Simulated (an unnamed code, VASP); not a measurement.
**HfN in VASP and in the unnamed code**

```
CELL_PARAMETERS angstrom
0.00000 2.26287 2.26287
2.26287 0.00000 2.26287
2.26287 2.26287 0.00000
ATOMIC_POSITIONS crystal
Hf 0.00000 0.00000 0.00000
N 0.50000 0.50000 0.50000
```

Alike in both runs: functional r2SCAN; k mesh 18 × 18 × 18; occupations fermi-dirac, width 0.08 eV; no spin polarisation.

The unnamed code relaxed the structure, and its values are those at the end. VASP's run is a single point on that final structure, the one shown.

```csv
,VASP,unnamed code
version,VASP 6.6.1,unnamed code
potentials or method,"VASP PAW PBE potentials, release 64 (Hf_pv, N)","PAW with the unnamed code's default frozen-core files, scalar-relativistic"
plane-wave cutoff (eV),520,500
valence electrons in the cell,15,31
```

VASP gave:

| Quantity | Value |
| --- | --- |
| pressure (GPa) | -2.7 |

Q: Estimate the unnamed code's values.

A: Pressure (GPa): 0.0.

VASP's potentials were made for PBE, not for r2SCAN. VASP's potentials hold 15 valence electrons a cell and the unnamed code's 31, so a difference there can come from the potentials and not from the codes.

Neither program's run includes spin-orbit coupling.

Cost of the runs:

- unnamed code: 37 s of wall time on 1 thread of an Arm Neoverse V2, started by `dft run input.yaml --threads 1 --pin off --max-ram 2560MiB --backend cpu --events-out ev --progress --plain --runs-dir out`.

Each run was timed once on a host shared with other jobs, which can slow it. The unnamed code's time covers its whole relaxation, of 4 steps. The unnamed code was a development build.
